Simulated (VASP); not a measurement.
# Mg2ZnO3 (Immm) in VASP: a series of runs, part 2 of 2

VASP 6.6.1.

## Step 3: Single point, PBE

This run uses another cell than the first one, of 9.80 Å³/atom.

INCAR reads:

```
SYSTEM = Mg2ZnO3
PREC     = Accurate       ! precision mode
ENCUT    = 520            ! plane-wave cutoff, eV
EDIFF    = 1E-7           ! SCF threshold, eV
ISMEAR   = 0              ! smearing method
SIGMA    = 0.02           ! smearing width, eV
LREAL    = .FALSE.        ! projectors in reciprocal space
LASPH    = .TRUE.         ! aspherical terms in the spheres
NELM     = 80             ! most SCF steps
ALGO     = Normal         ! electronic algorithm
ISIF     = 2              ! what is computed and relaxed
LWAVE    = .FALSE.        ! write WAVECAR
LCHARG   = .FALSE.        ! write CHGCAR
GGA      = PE             ! functional
NBANDS   = 26             ! bands
```

KPOINTS reads:

```
Automatic mesh
0
G
  10 10 10
  0 0 0
```

POSCAR reads:

```
Mg2ZnO3
1.0
   -1.5151110911      2.1386649849      4.5369383115
    1.5151110911     -2.1386649849      4.5369383115
    1.5151110911      2.1386649849     -4.5369383115
Mg Zn O
2 1 3
Direct
    0.1655942828      0.1655942828      0.0000000000
    0.8344057172      0.8344057172      0.0000000000
    0.5000000000      0.5000000000      0.0000000000
    0.0000000000      0.5000000000      0.5000000000
    0.6710688506      0.1710688506      0.5000000000
    0.3289311494      0.8289311494      0.5000000000
```

Potentials or basis: VASP PAW PBE potentials, release 64 (Mg, Zn, O).

Started as:

```bash
$ cat potpaw_PBE.64/Mg/POTCAR potpaw_PBE.64/Zn/POTCAR potpaw_PBE.64/O/POTCAR > POTCAR
$ mpirun -np 1 vasp_std > vasp.out
```

OUTCAR:

```text
SYSTEM = Mg2ZnO3
   PREC = Accurate
   ENCUT = 520
   EDIFF = 1E-7
   ISMEAR = 0
   LREAL = .FALSE.
   LASPH = .TRUE.
   NELM = 80
   ISIF = 2
   GGA = PE

 ion  position               nearest neighbor table
   1  0.166  0.166  0.000-   6 2.12   6 2.12   4 2.13   4 2.13   5 2.14   5 2.14   2 3.01   3 3.02
                             3 3.02   3 3.02   3 3.02   3 3.03   2 3.04   2 3.04   2 3.04   2 3.04
   2  0.834  0.834  0.000-   5 2.12   5 2.12   4 2.13   4 2.13   6 2.14   6 2.14   1 3.01   3 3.02
                             3 3.02   3 3.02   3 3.02   3 3.03   1 3.04   1 3.04   1 3.04   1 3.04
   3  0.500  0.500  0.000-   4 2.14   4 2.14   6 2.17   5 2.17   6 2.17   5 2.17   1 3.02   1 3.02
                             1 3.02   2 3.02   2 3.02   2 3.02   1 3.02   2 3.02   2 3.03   1 3.03
   4  0.000  0.500  0.500-   2 2.13   1 2.13   1 2.13   2 2.13   3 2.14   3 2.14
   5  0.671  0.171  0.500-   2 2.12   2 2.12   1 2.14   1 2.14   3 2.17   3 2.17
   6  0.329  0.829  0.500-   1 2.12   1 2.12   2 2.14   2 2.14   3 2.17   3 2.17

  LATTYP: Found a body centered orthorhombic cell.
 ALAT       =     3.0302221822
 B/A-ratio  =     1.4115565502
 C/A-ratio  =     2.9944591774

  Lattice vectors:

 A1 = (  -1.5151110911,   2.1386649849,   4.5369383115)
[... 190 lines left out ...]
 Fermi energy:         3.1362121952

 k-point     1 :       0.0000    0.0000    0.0000
  band No.  band energies     occupation
      1     -14.7468      2.00000
      2     -13.3866      2.00000
      3     -13.2426      2.00000
      4      -2.3534      2.00000
      5      -1.8719      2.00000
      6      -1.7842      2.00000
[... 685 lines left out ...]
     25      15.2483      0.00000
     26      17.8801      0.00000

 [... further k-points ...]

------------------------ aborting loop because EDIFF is reached ----------------------------------------

  FORCE on cell =-STRESS in cart. coord.  units (eV):
  Direction    XX          YY          ZZ          XY          YZ          ZX
  --------------------------------------------------------------------------------------
  -------------------------------------------------------------------------------------
  Total       -0.0702293     -0.0705351     -0.0572039      0.0000000      0.0000000      0.0000000
  in kB       -1.9134568     -1.9217896     -1.5585682      0.0000000      0.0000000      0.0000000
  external PRESSURE =      -1.7979382 kB  Pullay stress =       0.0000000 kB

 VOLUME and BASIS-vectors are now :
 -----------------------------------------------------------------------------
  energy-cutoff  :      520.00
  volume of cell :       58.80
      direct lattice vectors                 reciprocal lattice vectors
    -1.515111091  2.138664985  4.536938312     0.000000000  0.233790708  0.110206480
     1.515111091 -2.138664985  4.536938312     0.330008805  0.000000000  0.110206480
     1.515111091  2.138664985 -4.536938312     0.330008805  0.233790708  0.000000000

 POSITION                                       TOTAL-FORCE (eV/Angst)
 -----------------------------------------------------------------------------------
      0.00000      0.00000      1.50258         0.000000     -0.000000      0.003762
      0.00000      0.00000      7.57129         0.000000     -0.000000     -0.003762
      0.00000      0.00000      4.53694         0.000000     -0.000000     -0.000000
      1.51511      0.00000      0.00000         0.000000     -0.000000      0.000000
      0.00000      2.13866      1.55226         0.000000      0.000000      0.056495
      1.51511      0.00000      2.98468        -0.000000     -0.000000     -0.056495
 -----------------------------------------------------------------------------------
    total drift:                                0.000000     -0.000000      0.000000

  FREE ENERGIE OF THE ION-ELECTRON SYSTEM (eV)
  ---------------------------------------------------
  free  energy   TOTEN  =       -32.4901171292 eV

  energy  without entropy=      -32.4901171292  energy(sigma->0) =      -32.49011713
```

stdout:

```text
POSCAR found type information on POSCAR MgZnO
 POSCAR found :  3 types and       6 ions
 scaLAPACK will be used
 LDA part: xc-table for (Slater+PW92), standard interpolation
 POSCAR, INCAR and KPOINTS ok, starting setup
 FFT: planning ... GRIDC
 FFT: planning ... GRID_SOFT
 FFT: planning ... GRID
 WAVECAR not read
 entering main loop
```

Wall time 8.4 min (1 thread of Oxide Virtual Turin-like, shared host); peak memory 0.39 GiB.

What came out:

```
Free energy            : -32.4901 eV
Pressure               : -0.2 GPa
Largest force          : 0.056 eV/Å
Band gap on the k mesh : 2.67 eV (least direct gap 3.29 eV)
```

Forces in eV/Å, atoms in the order of the input:
```
Mg   0.000  0.000  0.004
Mg   0.000  0.000 -0.004
Zn   0.000  0.000  0.000
O    0.000  0.000  0.000
O    0.000  0.000  0.056
O    0.000  0.000 -0.056
```

A k mesh can miss the band edges.

## Step 4: Single point, PBE

INCAR reads:

```
SYSTEM = Mg2ZnO3
PREC = Accurate ; ENCUT = 600
EDIFF = 1E-6 ; ISMEAR = 0
SIGMA = 0.1 ; LREAL = .False.
LASPH = .True. ; NELM = 120
ALGO = Normal ; ISIF = 2
LWAVE = .False. ; LCHARG = .False.
GGA = PE ; NBANDS = 46
GGA_COMPAT = .False.
```

KPOINTS reads:

```
regular mesh
0
Gamma
  4 4 4
  0 0 0
```

POSCAR reads:

```
Mg2ZnO3
1.0
    1.5151110911     -2.1386649849      4.5369383115
    1.5151110911     -2.1386649849     -4.5369383115
    3.0302221823      4.2773299699      0.0000000000
Mg Zn O
4 2 6
Direct
    0.1655942828      0.8344057172      1.0000000000
    0.6655942828      0.3344057172      0.5000000000
    0.3344057172      0.6655942828      0.5000000000
    0.8344057172      0.1655942828      1.0000000000
    0.5000000000      0.5000000000      1.0000000000
    1.0000000000      1.0000000000      0.5000000000
    0.2500000000      0.2500000000      0.2500000000
    0.7500000000      0.7500000000      0.7500000000
    0.9210688506      0.5789311494      0.2500000000
    0.4210688506      0.0789311494      0.7500000000
    0.5789311494      0.9210688506      0.2500000000
    0.0789311494      0.4210688506      0.7500000000
```

Started as:

```bash
$ cat potpaw_PBE.64/Mg/POTCAR potpaw_PBE.64/Zn/POTCAR potpaw_PBE.64/O/POTCAR > POTCAR
$ mpirun -np 1 vasp_std > vasp.out
```

Run time: 3.3 min. Hardware: 1 thread of Oxide Virtual Turin-like, shared host; peak memory 0.3 GiB.

The run converged. Its results:

| Property | Result |
| --- | --- |
| Free energy | -64.9961 eV |
| Pressure | -0.4 GPa |
| Largest force | 0.058 eV/Å |
| Band gap on the k mesh | 2.68 eV |

Forces on the atoms (eV/Å):
```
Mg   0.000  0.000  0.004
Mg   0.000  0.000  0.004
Mg   0.000  0.000 -0.004
Mg   0.000  0.000 -0.004
Zn   0.000  0.000  0.000
Zn   0.000  0.000  0.000
O    0.000  0.000  0.000
O    0.000  0.000  0.000
O    0.000  0.000  0.058
O    0.000  0.000  0.058
O    0.000  0.000 -0.058
O    0.000  0.000 -0.058
```

Levels at points of the mesh, in eV from the valence-band top:
| k point | band 32 | band 33 | band 34 | band 35 | band 36 | band 37 |
| --- | --- | --- | --- | --- | --- | --- |
| (0.00, 0.00, 0.00) | -0.61 | -0.44 | -0.14 | 2.68 | 6.57 | 8.13 |
| (0.50, 0.00, 0.00) | -0.96 | -0.46 | -0.46 | 5.68 | 5.68 | 8.37 |
| (0.50, 0.50, 0.00) | -0.44 | -0.14 | -0.04 | 4.94 | 6.49 | 6.57 |
| (0.00, 0.00, 0.50) | -0.44 | -0.38 | -0.38 | 5.14 | 5.14 | 8.96 |
| (0.50, 0.00, 0.50) | -0.67 | -0.38 | 0.00 | 5.87 | 6.17 | 6.61 |
| (0.50, 0.50, 0.50) | -0.81 | -0.78 | -0.78 | 6.10 | 6.10 | 8.15 |

## Step 5: The runs side by side

```csv
task,cell,k mesh,cutoff (eV),smearing,gap on the mesh (eV),pressure (GPa),largest force (eV/Å)
relaxation of cell and atoms,"relaxed from a = 5.706 Å, angles 146.4, 131.8, 60.0°, 6 atoms, atomic positions A",6 × 6 × 6,600,gaussian 0.1 eV,2.71,0.4,0.01
single point,"a = 5.240 Å, angles 146.4, 131.8, 60.0°, 6 atoms, atomic positions B",10 × 10 × 10,520,gaussian 0.02 eV,2.67,-0.2,0.06
single point,"a = 5.240, b = 5.240, c = 5.242 Å, angles 99.5, 99.5, 120.0°, 12 atoms, atomic positions C",4 × 4 × 4,600,gaussian 0.1 eV,2.68,-0.4,0.06
```

Alike in all rows: level PBE; potentials or basis VASP PAW PBE potentials, release 64 (Mg, Zn, O); no spin polarisation.

Caveats: the volume moved by over 15 % at a fixed basis, so the end points are rough (at least some runs).

Total energies depend on the potentials used, so only differences within one code and one set of settings carry meaning.
